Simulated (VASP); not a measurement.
# La2O (P4/mmm) in VASP: settings compared

Aim: see how the results for La2O move with the level of theory and the settings. Levels: r2SCAN, PBE. Tasks: single point, relaxation of shape and atoms at fixed volume.

All numbers are computed with VASP 6.6.1; they aren't measurements. Logs are shortened: lines on timing, memory, paths and dates and some standing lists are left out, and cuts for length are marked.

## Step 1: The cell of the first run

It takes space group P4/mmm (No. 123, tetragonal). The conventional cell has a = 3.678 Å, b = 3.678 Å, c = 5.150 Å, α = 90.00°, β = 90.00°, γ = 90.00°. La (site symmetry 4/mmm) has 4 O at 2.60 Å within 3.4 Å. Within 3.4 Å of La (site symmetry 4/mmm) lie 2 O at 2.58 Å. O (site symmetry 4/mmm) has 6 La at 2.58 to 2.60 Å within 3.4 Å.

## Step 2: Single point, r2SCAN

Input file POSCAR:

```
La2O
1.0
    3.6775475488      0.0000000000      0.0000000000
    0.0000000000      3.6775475488      0.0000000000
    0.0000000000      0.0000000000      5.1503595798
La O
2 1
Direct
    0.5000000000      0.5000000000      0.5000000000
    0.0000000000      0.0000000000      0.0000000000
    0.0000000000      0.0000000000      0.5000000000
```

Input file INCAR.step1:

```
PREC = Accurate ; ENCUT = 520
ISMEAR = 0 ; SIGMA = 0.1
LREAL = False ; LASPH = True
NELM = 60 ; NBANDS = 21
GGA = PE ; ALGO = Normal
EDIFF = 1E-4 ; LWAVE = True
LCHARG = False
```

Input file INCAR.step2:

```
PREC = Accurate ; ENCUT = 520
EDIFF = 1E-6 ; ISMEAR = 0
SIGMA = 0.1 ; LREAL = False
LASPH = True ; NELM = 60
ALGO = Normal ; ISIF = 2
LWAVE = False ; LCHARG = False
METAGGA = R2SCAN ; LMIXTAU = True
NBANDS = 21 ; ISTART = 1
```

Input file KPOINTS:

```
Automatic mesh
0
Gamma
  10 10 8
```

Potentials or basis: VASP PAW PBE potentials, release 64 (La, O).

Command:

```sh
$ cat potpaw_PBE.64/La/POTCAR potpaw_PBE.64/O/POTCAR > POTCAR
$ cp INCAR.step1 INCAR
$ mpirun -np 1 vasp_std > vasp.out
$ cp INCAR.step2 INCAR
$ mpirun -np 1 vasp_std > vasp.out
```

OUTCAR:

```text
PREC = Accurate
   ENCUT = 520
   EDIFF = 1E-6
   ISMEAR = 0
   LREAL = False
   LASPH = True
   NELM = 60
   ISIF = 2
   METAGGA = R2SCAN
   ISTART = 1

 ion  position               nearest neighbor table
   1  0.500  0.500  0.500-   3 2.60   3 2.60   3 2.60   3 2.60   2 3.66   2 3.66   2 3.66   2 3.66
                             2 3.66   2 3.66   2 3.66   2 3.66
   2  0.000  0.000  0.000-   3 2.58   3 2.58   1 3.66   1 3.66   1 3.66   1 3.66   1 3.66   1 3.66
                             1 3.66   1 3.66
   3  0.000  0.000  0.500-   2 2.58   2 2.58   1 2.60   1 2.60   1 2.60   1 2.60

  LATTYP: Found a simple tetragonal cell.
 ALAT       =     3.6775475488
 C/A-ratio  =     1.4004875563

  Lattice vectors:

 A1 = (   3.6775475488,   0.0000000000,   0.0000000000)
 A2 = (   0.0000000000,   3.6775475488,   0.0000000000)
 A3 = (   0.0000000000,   0.0000000000,   5.1503595798)

Analysis of symmetry for initial positions (statically):
=====================================================================
 Subroutine PRICEL returns:
 Original cell was already a primitive cell.

 Routine SETGRP: Setting up the symmetry group for a
 simple tetragonal supercell.

 Subroutine GETGRP returns: Found 16 space group operations
 (whereof 16 operations were pure point group operations)
 out of a pool of 16 trial point group operations.

The static configuration has the point symmetry D_4h.

Analysis of symmetry for dynamics (positions and initial velocities):
=====================================================================
 Subroutine PRICEL returns:
 Original cell was already a primitive cell.

 Routine SETGRP: Setting up the symmetry group for a
 simple tetragonal supercell.

 Subroutine GETGRP returns: Found 16 space group operations
 (whereof 16 operations were pure point group operations)
 out of a pool of 16 trial point group operations.

The dynamic configuration has the point symmetry D_4h.

 Subroutine INISYM returns: Found 16 space group operations
 (whereof 16 operations are pure point group operations),
 and found     1 'primitive' translations

----------------------------------------------------------------------------------------

                                     Primitive cell

  volume of cell :      69.6553

  direct lattice vectors                    reciprocal lattice vectors
[... 85 lines left out ...]
   LSORBIT =      F    spin-orbit coupling
   LASPH  =      T    aspherical Exc in radial PAW
   ENCUT  =  520.0 eV  38.22 Ry    6.18 a.u.   6.84  6.84  9.58*2*pi/ulx,y,z
   NELM   =     60;   NELMIN=  2; NELMDL=  0     # of ELM steps
   EDIFF  = 0.1E-05   stopping-criterion for ELM
   LREAL  =      F    real-space projection
   EDIFFG = 0.1E-04   stopping-criterion for IOM
   NSW    =      0    number of steps for IOM
   IBRION =     -1    ionic relax: 0-MD 1-quasi-New 2-CG
   NFREE  =      0    steps in history (QN), initial steepest desc. (CG)
   ISIF   =      2    stress and relaxation
   ISYM   =      2    0-nonsym 1-usesym 2-fastsym
   POTIM  = 0.5000    time-step for ionic-motion
   TEBEG  =    0.0;   TEEND  =   0.0 temperature during run
   PSTRESS=    0.0 pullay stress
   NELECT =      28.0000    total number of electrons
   NUPDOWN=      -1.0000    fix difference up-down
   EMIN   =  10.00;   EMAX   =-10.00  energy-range for DOS
   EFERMI =   0.00;   METHOD = LEGACY
   ISMEAR =     0;   SIGMA  =   0.10  broadening in eV -4-tet -1-fermi 0-gaus
   EFERMI_NEDOS =   21; number of points for ismear=-14 and -15
   IALGO  =     38    algorithm
   IMIX   =      4    mixing-type and parameters
     AMIX     =   0.40;   BMIX     =  1.00
     AMIX_MAG =   1.60;   BMIX_MAG =  1.00
  volume/ion in A,a.u.               =      23.22       156.69
  Fermi-wavevector in a.u.,A,eV,Ry     =   1.208211  2.283188 19.861429  1.459774
  Thomas-Fermi vector in A             =   2.343826
   LORBIT       =      0    0 simple, 1 ext, 2 COOP (PROOUT), +10 PAW based schemes
   METAGGA = R2SCAN    functional components
   LHFCALC =     F    Hartree Fock is set to
   AEXX    =    0.0000 exact exchange contribution
   IVDW    =     0    specifies the selected vdW correction
   LEPSILON=     F    determine dielectric tensor
   LRPA    =     F    only Hartree local field effects (RPA)
 non-spin polarized calculation
 Gauss-broadening in eV      SIGMA  =   0.10
  energy-cutoff  :      520.00
  volume of cell :       69.66
 maximum number of plane-waves:      1912
 NGX is ok and might be reduce to    28

 number of electron      28.0000002 magnetization

 Free energy of the ion-electron system (eV)
  ---------------------------------------------------
  ext. energy  EPLUGINS =         0.00000000
  ---------------------------------------------------
  free energy    TOTEN  =       -71.55161777 eV

  energy without entropy =      -71.53390749  energy(sigma->0) =      -71.54276263

 E-fermi :   9.4801     XC(G=0): -11.0334

 val. band max:        9.4689354310   @ k =   0.3000   0.0000   0.2500
 cond. band min:       9.4913397061   @ k =   0.4000   0.1000   0.1250
 fundamental gap:      0.0224042751
 Fermi energy:         9.4801230688

 k-point     1 :       0.0000    0.0000    0.0000
  band No.  band energies     occupation
      1     -24.5934      2.00000
      2     -24.1540      2.00000
      3     -10.5745      2.00000
      4      -8.6586      2.00000
      5      -7.6784      2.00000
      6      -7.6784      2.00000
[... 565 lines left out ...]
     20      11.7562      0.00000
     21      11.8547      0.00000

 [... further k-points ...]

------------------------ aborting loop because EDIFF is reached ----------------------------------------

  FORCE on cell =-STRESS in cart. coord.  units (eV):
  Direction    XX          YY          ZZ          XY          YZ          ZX
  --------------------------------------------------------------------------------------
  -------------------------------------------------------------------------------------
  Total       -0.1972761     -0.1972761     -0.2913211      0.0000000     -0.0000000      0.0000000
  in kB       -4.5376493     -4.5376493     -6.7008264      0.0000000     -0.0000000      0.0000000
  external PRESSURE =      -5.2587083 kB  Pullay stress =       0.0000000 kB

 VOLUME and BASIS-vectors are now :
 -----------------------------------------------------------------------------
  energy-cutoff  :      520.00
  volume of cell :       69.66
      direct lattice vectors                 reciprocal lattice vectors
     3.677547549  0.000000000  0.000000000     0.271920345  0.000000000  0.000000000
     0.000000000  3.677547549  0.000000000     0.000000000  0.271920345  0.000000000
     0.000000000  0.000000000  5.150359580     0.000000000  0.000000000  0.194161201

 POSITION                                       TOTAL-FORCE (eV/Angst)
 -----------------------------------------------------------------------------------
      1.83877      1.83877      2.57518         0.000000      0.000000      0.000000
      0.00000      0.00000      0.00000         0.000000      0.000000      0.000000
      0.00000      0.00000      2.57518         0.000000      0.000000      0.000000
 -----------------------------------------------------------------------------------
    total drift:                               -0.000000      0.000000      0.000000

  FREE ENERGIE OF THE ION-ELECTRON SYSTEM (eV)
  ---------------------------------------------------
  free  energy   TOTEN  =       -71.5516177736 eV

  energy  without entropy=      -71.5339074925  energy(sigma->0) =      -71.54276263
```

OSZICAR.step1:

```text
N       E                     dE             d eps       ncg     rms          rms(c)
DAV:   1     0.327266621310E+03    0.32727E+03   -0.10132E+04  4434   0.197E+03
DAV:   2     0.382657446166E+02   -0.28900E+03   -0.28163E+03  6882   0.331E+02
DAV:   3    -0.180024804895E+02   -0.56268E+02   -0.53875E+02  7143   0.183E+02
DAV:   4    -0.216518669657E+02   -0.36494E+01   -0.36059E+01  8250   0.400E+01
DAV:   5    -0.219571811323E+02   -0.30531E+00   -0.30225E+00  7652   0.117E+01    0.831E+00
DAV:   6    -0.204136143332E+02    0.15436E+01   -0.16971E+01  6508   0.194E+01    0.476E+00
DAV:   7    -0.203436982851E+02    0.69916E-01   -0.19426E+00  8308   0.122E+01    0.210E+00
DAV:   8    -0.203478876080E+02   -0.41893E-02   -0.26737E-01  7172   0.382E+00    0.712E-01
DAV:   9    -0.203419155251E+02    0.59721E-02   -0.69066E-02  8364   0.191E+00    0.227E-01
DAV:  10    -0.203426793333E+02   -0.76381E-03   -0.45339E-03  7020   0.535E-01    0.147E-01
DAV:  11    -0.203427959124E+02   -0.11658E-03   -0.24314E-03  8516   0.405E-01    0.428E-02
DAV:  12    -0.203427668383E+02    0.29074E-04   -0.44332E-04  6212   0.163E-01
   1 F= -.20342767E+02 E0= -.20334031E+02  d E =-.174725E-01
```

It took 9.5 min on 1 thread of Intel Xeon Platinum 8488C (Sapphire Rapids), shared host; peak memory 0.3 GiB.

What came out:

```
Free energy            : -71.5516 eV
Pressure               : -0.5 GPa
Band gap on the k mesh : zero (bands 14 and 15 overlap by 2.12 eV)
```

Stress tensor (GPa, compression positive):
```
-0.45  0.00  0.00
 0.00 -0.45  0.00
 0.00  0.00 -0.67
```

Levels at points of the mesh, in eV from the Fermi level:
```tsv
k point	band 10	band 11	band 12	band 13	band 14	band 15	band 16	band 17	band 18	band 19
(0.00, 0.00, 0.00)	-4.20	-4.20	-3.94	-2.97	-1.79	1.49	1.49	1.53	1.58	2.35
(0.50, 0.00, 0.00)	-5.71	-5.46	-4.17	-0.40	0.14	0.32	0.92	1.94	2.05	2.12
(0.50, 0.50, 0.00)	-3.94	-3.87	-3.87	-2.37	-1.71	-1.71	2.38	2.38	2.42	2.42
(0.00, 0.00, 0.50)	-5.42	-4.30	-4.30	-1.52	-0.77	-0.70	1.25	2.14	2.14	2.41
(0.50, 0.00, 0.50)	-5.96	-5.77	-5.61	-1.25	-0.24	1.29	1.59	1.99	2.24	2.28
(0.50, 0.50, 0.50)	-5.39	-4.02	-4.02	-0.99	0.40	0.40	0.98	0.98	1.66	2.49
```

Caveat: the PAW data sets were made with another functional, which shifts forces and pressure a little; spin-orbit coupling is left out, which moves the levels of the heavy elements.

## Step 3: Relaxation of shape and atoms at fixed volume, PBE (21.83 Å³/atom)

This run uses another cell than the first one, of 21.83 Å³/atom.

Input file INCAR:

```
SYSTEM = La2O
PREC     = Accurate       ! precision mode
ENCUT    = 600            ! plane-wave cutoff, eV
EDIFF    = 1E-6           ! SCF threshold, eV
ISMEAR   = 0              ! smearing method
SIGMA    = 0.1            ! smearing width, eV
LREAL    = .FALSE.        ! projectors in reciprocal space
LASPH    = .TRUE.         ! aspherical terms in the spheres
NELM     = 100            ! most SCF steps
ALGO     = Normal         ! electronic algorithm
ISIF     = 4              ! what is computed and relaxed
LWAVE    = .FALSE.        ! write WAVECAR
LCHARG   = .FALSE.        ! write CHGCAR
GGA      = PE             ! functional
IBRION   = 2              ! ionic algorithm
NSW      = 50             ! ionic steps
EDIFFG   = -0.01          ! ionic threshold
```

Input file KPOINTS:

```
Automatic mesh
0
G
  10 10 8
  0 0 0
```

Input file POSCAR:

```
La2O
1.0
    3.6024744930      0.0000000000      0.0000000000
    0.0000000000      3.6024744930      0.0000000000
    0.0000000000      0.0000000000      5.0452206992
La O
2 1
Direct
    0.5000000000      0.5000000000      0.5000000000
    0.0000000000      0.0000000000      0.0000000000
    0.0000000000      0.0000000000      0.5000000000
```

Potentials or basis: VASP PAW PBE potentials, release 64 (La, O).

Command:

```sh
$ cat potpaw_PBE.64/La/POTCAR potpaw_PBE.64/O/POTCAR > POTCAR
$ mpirun -np 1 vasp_std > vasp.out
```

Wall time 3.5 min (1 thread of Intel Xeon Platinum 8488C (Sapphire Rapids), shared host); peak memory 0.31 GiB.

The run converged. Its results:

```
Free energy               : -20.2844 eV
Energy gained by relaxing : 0.0 meV/atom
Ionic steps               : 2
Pressure after relaxing   : 4.9 GPa
Band gap on the k mesh    : zero (bands 14 and 15 overlap by 2.29 eV)
```

Stress tensor (GPa, compression positive):
```
4.83 0.00 0.00
0.00 4.83 0.00
0.00 0.00 4.92
```

Final structure:
```yaml
crystal:
  lattice:
    - [3.60071, 0.00000, 0.00000]
    - [0.00000, 3.60071, 0.00000]
    - [0.00000, 0.00000, 5.05016]
  atoms:
    - { symbol: La, position: [0.50000, 0.50000, 0.50000] }
    - { symbol: La, position: [0.00000, 0.00000, 0.00000] }
    - { symbol: O, position: [0.00000, 0.00000, 0.50000] }
```

Levels at points of the mesh, in eV from the Fermi level:
| k point | band 11 | band 12 | band 13 | band 14 | band 15 | band 16 | band 17 | band 18 |
| --- | --- | --- | --- | --- | --- | --- | --- | --- |
| (0.00, 0.00, 0.00) | -3.94 | -3.64 | -2.79 | -1.88 | 1.39 | 1.39 | 1.44 | 1.48 |
| (0.50, 0.00, 0.00) | -5.34 | -3.87 | -0.33 | 0.30 | 0.36 | 0.88 | 1.85 | 1.90 |
| (0.50, 0.50, 0.00) | -3.50 | -3.50 | -2.35 | -1.85 | -1.85 | 2.28 | 2.29 | 2.30 |
| (0.00, 0.00, 0.50) | -4.04 | -4.04 | -1.27 | -0.93 | -0.73 | 1.28 | 2.03 | 2.03 |
| (0.50, 0.00, 0.50) | -5.68 | -5.52 | -1.20 | -0.25 | 1.24 | 1.46 | 1.88 | 2.17 |
| (0.50, 0.50, 0.50) | -3.63 | -3.63 | -0.92 | 0.41 | 0.41 | 0.92 | 0.92 | 1.53 |

Caveat: spin-orbit coupling is left out, which moves the levels of the heavy elements.

The gap in the log of VASP goes by the Fermi energy; the results here count the filled bands.